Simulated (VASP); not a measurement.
# Fe (Im-3m) in VASP: a series of runs

Runs on Fe. Level: PBE. Tasks: single point.

Everything below comes from runs of VASP 6.6.1. Logs are shortened: lines on timing, memory, paths and dates and some standing lists are left out, and cuts for length are marked.

## 1. The cell of the first run

Symmetry: Im-3m, No. 229, cubic system. Conventional cell: a = 2.831 Å, b = 2.831 Å, c = 2.831 Å, α = 90.00°, β = 90.00°, γ = 90.00°. Within 3.2 Å of Fe (site symmetry m-3m) lie 14 Fe at 2.45 to 2.83 Å.

## 2. Single point, PBE

Contents of INCAR:

```
ALGO = Normal
EDIFF = 1E-6
ENCUT = 520
GGA = PE
ISIF = 2
ISMEAR = 0
LASPH = True
LCHARG = True
LELF = True
LREAL = False
LVHAR = True
LWAVE = False
NBANDS = 10
NELM = 80
PREC = Accurate
SIGMA = 0.05
```

Contents of KPOINTS:

```
k-points
0
Gamma
  22 22 22
```

Contents of POSCAR:

```
Fe
1.0
   -1.4155932727      1.4155932727      1.4155932727
    1.4155932727     -1.4155932727      1.4155932727
    1.4155932727      1.4155932727     -1.4155932727
Fe
1
Direct
    0.0000000000      0.0000000000      0.0000000000
```

Potentials or basis: VASP PAW PBE potentials, release 64 (Fe).

Started as:

```console
$ cat potpaw_PBE.64/Fe/POTCAR > POTCAR
$ mpirun -np 1 vasp_std > vasp.out
```

OUTCAR:

```text
EDIFF = 1E-6
   ENCUT = 520
   GGA = PE
   ISIF = 2
   ISMEAR = 0
   LASPH = True
   LREAL = False
   NELM = 80
   PREC = Accurate

 ion  position               nearest neighbor table
   1  0.000  0.000  0.000-

  LATTYP: Found a body centered cubic cell.
 ALAT       =     2.8311865454

  Lattice vectors:

 A1 = (  -1.4155932727,   1.4155932727,   1.4155932727)
 A2 = (   1.4155932727,  -1.4155932727,   1.4155932727)
 A3 = (   1.4155932727,   1.4155932727,  -1.4155932727)

Analysis of symmetry for initial positions (statically):
=====================================================================
 Subroutine PRICEL returns:
 Original cell was already a primitive cell.

 Routine SETGRP: Setting up the symmetry group for a
 body centered cubic supercell.

 Subroutine GETGRP returns: Found 48 space group operations
 (whereof 48 operations were pure point group operations)
 out of a pool of 48 trial point group operations.

The static configuration has the point symmetry O_h .

Analysis of symmetry for dynamics (positions and initial velocities):
=====================================================================
 Subroutine PRICEL returns:
 Original cell was already a primitive cell.

 Routine SETGRP: Setting up the symmetry group for a
 body centered cubic supercell.

 Subroutine GETGRP returns: Found 48 space group operations
 (whereof 48 operations were pure point group operations)
 out of a pool of 48 trial point group operations.

The dynamic configuration has the point symmetry O_h .

 Subroutine INISYM returns: Found 48 space group operations
 (whereof 48 operations are pure point group operations),
 and found     1 'primitive' translations

----------------------------------------------------------------------------------------

                                     Primitive cell

  volume of cell :      11.3469

  direct lattice vectors                    reciprocal lattice vectors
    -1.415593273  1.415593273  1.415593273     0.000000000  0.353208799  0.353208799
     1.415593273 -1.415593273  1.415593273     0.353208799  0.000000000  0.353208799
     1.415593273  1.415593273 -1.415593273     0.353208799  0.353208799  0.000000000

  length of vectors
     2.451879471  2.451879471  2.451879471     0.499512674  0.499512674  0.499512674

  position of ions in fractional coordinates (direct lattice)
     0.000000000  0.000000000  0.000000000

  ion indices of the primitive-cell ions
   primitive index   ion index
                 1           1

----------------------------------------------------------------------------------------

 KPOINTS: k-points

Automatic generation of k-mesh.
 Grid dimensions read from file:
 generate k-points for:   22   22   22

 Generating k-lattice:

  Cartesian coordinates                     Fractional coordinates (reciprocal lattice)
     0.000000000  0.016054945  0.016054945     0.045454545  0.000000000  0.000000000
     0.016054945  0.000000000  0.016054945     0.000000000  0.045454545  0.000000000
     0.016054945  0.016054945  0.000000000     0.000000000  0.000000000  0.045454545

  Length of vectors
     0.022705122  0.022705122  0.022705122

  Shift w.r.t. Gamma in fractional coordinates (k-lattice)
     0.000000000  0.000000000  0.000000000

 Subroutine IBZKPT returns following result:
 ===========================================

 Found    328 irreducible k-points:

 Following reciprocal coordinates:
            Coordinates               Weight
  0.000000  0.000000  0.000000      1.000000
  0.045455  0.000000  0.000000     12.000000
  0.090909  0.000000  0.000000     12.000000
  0.136364  0.000000  0.000000     12.000000
  0.181818  0.000000  0.000000     12.000000
  0.227273  0.000000  0.000000     12.000000
[... 16 lines left out ...]
  0.090909  0.090909  0.000000     24.000000
  0.136364  0.090909  0.000000     48.000000
 [... further k-points ...]
   k-points           NKPTS =    328   k-points in BZ     NKDIM =    328   number of bands    NBANDS=     10
   number of dos      NEDOS =    301   number of ions     NIONS =      1
   total plane-waves  NPLWV =   5832
   dimension x,y,z NGX =    18 NGY =   18 NGZ =   18
   dimension x,y,z NGXF=    36 NGYF=   36 NGZF=   36
   ions per type =               1
   NGX,Y,Z   is equivalent  to a cutoff of  12.20, 12.20, 12.20 a.u.
   NGXF,Y,Z  is equivalent  to a cutoff of  24.41, 24.41, 24.41 a.u.
 SYSTEM =  unknown system
   PREC   = accura    normal or accurate (medium, high low for compatibility)
   ISTART =      0    job   : 0-new  1-cont  2-samecut
   ICHARG =      2    charge: 1-file 2-atom 10-const
   ISPIN  =      1    spin polarized calculation?
   LNONCOLLINEAR =      F non collinear calculations
   LSORBIT =      F    spin-orbit coupling
   LASPH  =      T    aspherical Exc in radial PAW
   ENCUT  =  520.0 eV  38.22 Ry    6.18 a.u.   4.56  4.56  4.56*2*pi/ulx,y,z
   NELM   =     80;   NELMIN=  2; NELMDL= -5     # of ELM steps
   EDIFF  = 0.1E-05   stopping-criterion for ELM
   LREAL  =      F    real-space projection
   EDIFFG = 0.1E-04   stopping-criterion for IOM
   NSW    =      0    number of steps for IOM
   IBRION =     -1    ionic relax: 0-MD 1-quasi-New 2-CG
   NFREE  =      0    steps in history (QN), initial steepest desc. (CG)
   ISIF   =      2    stress and relaxation
   ISYM   =      2    0-nonsym 1-usesym 2-fastsym
   POTIM  = 0.5000    time-step for ionic-motion
   TEBEG  =    0.0;   TEEND  =   0.0 temperature during run
   PSTRESS=    0.0 pullay stress
   NELECT =       8.0000    total number of electrons
   NUPDOWN=      -1.0000    fix difference up-down
   EMIN   =  10.00;   EMAX   =-10.00  energy-range for DOS
   EFERMI =   0.00;   METHOD = LEGACY
   ISMEAR =     0;   SIGMA  =   0.05  broadening in eV -4-tet -1-fermi 0-gaus
   EFERMI_NEDOS =   21; number of points for ismear=-14 and -15
   IALGO  =     38    algorithm
   IMIX   =      4    mixing-type and parameters
     AMIX     =   0.40;   BMIX     =  1.00
     AMIX_MAG =   1.60;   BMIX_MAG =  1.00
  volume/ion in A,a.u.               =      11.35        76.57
  Fermi-wavevector in a.u.,A,eV,Ry     =   1.457068  2.753458 28.885791  2.123046
  Thomas-Fermi vector in A             =   2.573912
   LORBIT       =      0    0 simple, 1 ext, 2 COOP (PROOUT), +10 PAW based schemes
   GGA     = PE    functional components
   LHFCALC =     F    Hartree Fock is set to
   AEXX    =    0.0000 exact exchange contribution
   IVDW    =     0    specifies the selected vdW correction
   LEPSILON=     F    determine dielectric tensor
   LRPA    =     F    only Hartree local field effects (RPA)
 non-spin polarized calculation
 Gauss-broadening in eV      SIGMA  =   0.05
  energy-cutoff  :      520.00
  volume of cell :       11.35
 maximum number of plane-waves:       321
   NGX =  9   NGY =  9   NGZ =  9

 number of electron       8.0000009 magnetization

 Free energy of the ion-electron system (eV)
  ---------------------------------------------------
  ext. energy  EPLUGINS =         0.00000000
  ---------------------------------------------------
  free energy    TOTEN  =        -7.71287429 eV

  energy without entropy =       -7.70830323  energy(sigma->0) =       -7.71058876

 E-fermi :   5.8886     XC(G=0): -13.1693

 val. band max:        5.8862159890   @ k =   0.1364   0.0455  -0.0000
 cond. band min:       5.8903638225   @ k =   0.1818   0.0455   0.0455
 fundamental gap:      0.0041478334
 Fermi energy:         5.8886216610

 k-point     1 :       0.0000    0.0000    0.0000
  band No.  band energies     occupation
      1      -2.5411      2.00000
      2       4.2826      2.00000
      3       4.2826      2.00000
      4       4.2826      2.00000
      5       5.8437      1.79576
      6       5.8437      1.79574
      7      30.7586      0.00000
      8      30.7586      0.00000
      9      30.7586      0.00000
     10      36.0057      0.00000

 k-point     2 :       0.0455    0.0000    0.0000
  band No.  band energies     occupation
      1      -2.4550      2.00000
      2       4.2573      2.00000
      3       4.2801      2.00000
      4       4.3303      2.00000
      5       5.8169      1.95751
      6       5.8457      1.77516
      7      30.2001      0.00000
      8      30.6469      0.00000
      9      30.7082      0.00000
     10      35.6340      0.00000

 k-point     3 :       0.0909    0.0000    0.0000
  band No.  band energies     occupation
      1      -2.2000      2.00000
      2       4.1840      2.00000
      3       4.2680      2.00000
      4       4.4711      2.00000
      5       5.7472      1.99994
      6       5.8520      1.69941
      7      28.8257      0.00000
      8      30.2537      0.00000
      9      30.5735      0.00000
     10      35.1701      0.00000

 k-point     4 :       0.1364    0.0000    0.0000
  band No.  band energies     occupation
      1      -1.7862      2.00000
      2       4.0698      2.00000
      3       4.2348      2.00000
      4       4.6981      2.00000
      5       5.6640      2.00000
      6       5.8636      1.52131
      7      27.0267      0.00000
      8      29.5336      0.00000
      9      30.3917      0.00000
     10      33.9156      0.00000
[... 222 lines left out ...]
 k-point    22 :       0.4545    0.0455   -0.0000
  band No.  band energies     occupation
      1       1.4848      2.00000
      2       3.1401      2.00000
      3       5.6930      2.00000
      4       5.8219      1.94103
      5       6.3738      0.00000
      6       7.3975      0.00000
      7      13.8374      0.00000
      8      23.9137      0.00000
      9      25.9554      0.00000
     10      29.9389      0.00000

 k-point    23 :       0.0909    0.0909    0.0000
  band No.  band energies     occupation
      1      -1.5436      2.00000
      2       4.0588      2.00000
      3       4.1292      2.00000
      4       4.8629      2.00000
      5       5.6002      2.00000
      6       5.8947      0.86311
      7      26.6906      0.00000
      8      27.8735      0.00000
      9      31.1143      0.00000
     10      32.2886      0.00000

 k-point    24 :       0.1364    0.0909    0.0000
  band No.  band energies     occupation
      1      -1.0012      2.00000
      2       3.9296      2.00000
      3       4.0396      2.00000
      4       5.1809      2.00000
      5       5.5340      2.00000
      6       5.9320      0.21961
      7      25.0151      0.00000
      8      26.6964      0.00000
      9      30.7859      0.00000
     10      31.2517      0.00000

 [... further k-points ...]

------------------------ aborting loop because EDIFF is reached ----------------------------------------

  FORCE on cell =-STRESS in cart. coord.  units (eV):
  Direction    XX          YY          ZZ          XY          YZ          ZX
  --------------------------------------------------------------------------------------
  -------------------------------------------------------------------------------------
  Total       -1.2728534     -1.2728534     -1.2728534      0.0000000      0.0000000     -0.0000000
  in kB     -179.7270697   -179.7270697   -179.7270697      0.0000000      0.0000000     -0.0000000
  external PRESSURE =    -179.7270697 kB  Pullay stress =       0.0000000 kB

 VOLUME and BASIS-vectors are now :
 -----------------------------------------------------------------------------
  energy-cutoff  :      520.00
  volume of cell :       11.35
      direct lattice vectors                 reciprocal lattice vectors
    -1.415593273  1.415593273  1.415593273     0.000000000  0.353208799  0.353208799
     1.415593273 -1.415593273  1.415593273     0.353208799  0.000000000  0.353208799
     1.415593273  1.415593273 -1.415593273     0.353208799  0.353208799  0.000000000

 POSITION                                       TOTAL-FORCE (eV/Angst)
 -----------------------------------------------------------------------------------
      0.00000      0.00000      0.00000        -0.000000     -0.000000      0.000000
 -----------------------------------------------------------------------------------
    total drift:                                0.000000      0.000000      0.000000

  FREE ENERGIE OF THE ION-ELECTRON SYSTEM (eV)
  ---------------------------------------------------
  free  energy   TOTEN  =        -7.7128742856 eV

  energy  without entropy=       -7.7083032251  energy(sigma->0) =       -7.71058876
```

Run time: 23 s. Hardware: 1 thread of Intel Xeon Platinum 8259CL at 2.50GHz (Skylake/Cascade Lake), shared host; peak memory 0.15 GiB.

What came out:

- Free energy: -7.7129 eV
- Pressure: -18.0 GPa
- Band gap on the k mesh: zero (bands 4 and 5 overlap by 1.87 eV)

Levels at points of the mesh, in eV from the Fermi level:
```tsv
k point	band 1	band 2	band 3	band 4	band 5	band 6	band 7	band 8	band 9
(0.00, 0.00, 0.00)	-8.43	-1.61	-1.61	-1.61	-0.04	-0.04	24.87	24.87	24.87
(0.50, 0.00, 0.00)	-4.44	-2.76	-0.07	0.17	0.50	1.19	7.82	18.33	20.43
(0.50, 0.50, 0.50)	-4.15	-4.15	0.91	0.91	0.91	10.00	10.00	10.00	15.97
```

Caveat: the cell stands under tension; the run has no spin polarisation. Spin polarisation is off, so any magnetic state and its effect on volume and gap are missing.

## 3. Single point, PBE, collinear spin, ferromagnetic start (11.35 Å³/atom)

Contents of INCAR:

```
PREC = Accurate
ENCUT = 520
EDIFF = 1E-7
ISMEAR = 0
SIGMA = 0.05
LREAL = False
LASPH = True
NELM = 150
ALGO = Normal
ISIF = 2
LWAVE = False
LCHARG = True
ISPIN = 2
MAGMOM = 2.41
LORBIT = 11
LMAXMIX = 4
GGA = PE
LELF = True
LVHAR = True
NBANDS = 14
```

Contents of KPOINTS:

```
regular mesh
0
Gamma
  22 22 22
```

POSCAR is that of step 2.

Potentials or basis: VASP PAW PBE potentials, release 64 (Fe).

Started as:

```console
$ cat potpaw_PBE.64/Fe/POTCAR > POTCAR
$ mpirun -np 1 vasp_std > vasp.out
```

Run time: 78 s. Hardware: 1 thread of Intel Xeon Platinum 8259CL at 2.50GHz (Skylake/Cascade Lake), shared host; peak memory 0.19 GiB.

The run converged. Its results:

| Item | Value |
| --- | --- |
| Free energy | -8.2433 eV |
| Pressure | -0.3 GPa |
| Net moment | 2.18 μB per cell |
| Site moments | Fe +2.17 μB |
| Valence electrons inside the program's atomic spheres | Fe 7.27 |

Levels at points of the mesh, in eV from the Fermi level:
Spin up:
```tsv
k point	band 1	band 2	band 3	band 4	band 5	band 6	band 7	band 8	band 9	band 10
(0.00, 0.00, 0.00)	-8.43	-2.28	-2.28	-2.28	-1.08	-1.08	25.05	25.05	25.05	30.14
(0.50, 0.00, 0.00)	-4.91	-3.37	-1.01	-0.89	0.41	0.53	7.38	18.39	20.26	23.53
(0.50, 0.50, 0.50)	-4.84	-4.84	0.14	0.14	0.14	9.96	9.96	9.96	15.67	15.67
```
Spin down:
```tsv
k point	band 1	band 2	band 3	band 4	band 5	band 6	band 7	band 8
(0.00, 0.00, 0.00)	-8.25	-0.40	-0.40	-0.40	1.67	1.67	24.80	24.80
(0.50, 0.00, 0.00)	-3.64	-1.68	0.65	1.52	1.92	2.60	8.74	18.45
(0.50, 0.50, 0.50)	-3.02	-3.02	2.30	2.30	2.30	10.23	10.23	10.23
```
